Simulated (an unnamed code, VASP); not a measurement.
ZrPb2O4: VASP beside the unnamed code

```
CELL_PARAMETERS angstrom
5.34552 0.00000 0.00000
0.00000 5.34552 0.00000
0.00000 0.00000 6.08105
ATOMIC_POSITIONS crystal
Zr 0.50000 0.50000 0.00000
Pb 0.00000 0.00000 0.74024
Pb 0.00000 0.00000 0.25976
O 0.87212 0.50000 0.00000
O 0.12788 0.50000 0.00000
O 0.50000 0.87212 0.00000
O 0.50000 0.12788 0.00000
```

Alike in both runs: functional PBE; k mesh 3 × 3 × 2; occupations gaussian, width 0.15 eV; no spin polarisation.

The unnamed code relaxed the structure, and its values are those at the end. VASP's run is a single point on that final structure, the one shown.

```csv
,VASP,unnamed code
version,VASP 6.6.1,unnamed code
potentials or method,"VASP PAW PBE potentials, release 64 (Zr_sv, Pb_d, O_h)","scalar-relativistic, plane waves, PAW"
plane-wave cutoff (eV),1340,420
valence electrons in the cell,64,64
```

The unnamed code gave:

* gap on the k mesh at the Fermi level (eV): none
* pressure (GPa): 0.2
* rms of the force components (eV/Å): 0.008

Question: Which values does VASP return?

Answer: gap on the k mesh at the Fermi level (eV): none; pressure (GPa): 0.2; rms of the force components (eV/Å): 0.023.

A gap of «none» marks a metal or a gap that the smearing closes.

The k mesh is coarse, so the values compare programs but aren't converged. Spin-orbit coupling is off throughout.

How long it took:

- unnamed code: 30 s of wall time on 1 thread of an Intel Xeon Platinum 8488C (Sapphire Rapids), started by `dft run input.yaml --threads 1 --pin off --max-ram 2560MiB --backend cpu --events-out ev --progress --plain --runs-dir out`.

Each time is that of a single run on a shared host, so it is rough. The unnamed code's time covers its whole relaxation, of 12 steps. The unnamed code was a development build. These times show the scale of the cost.
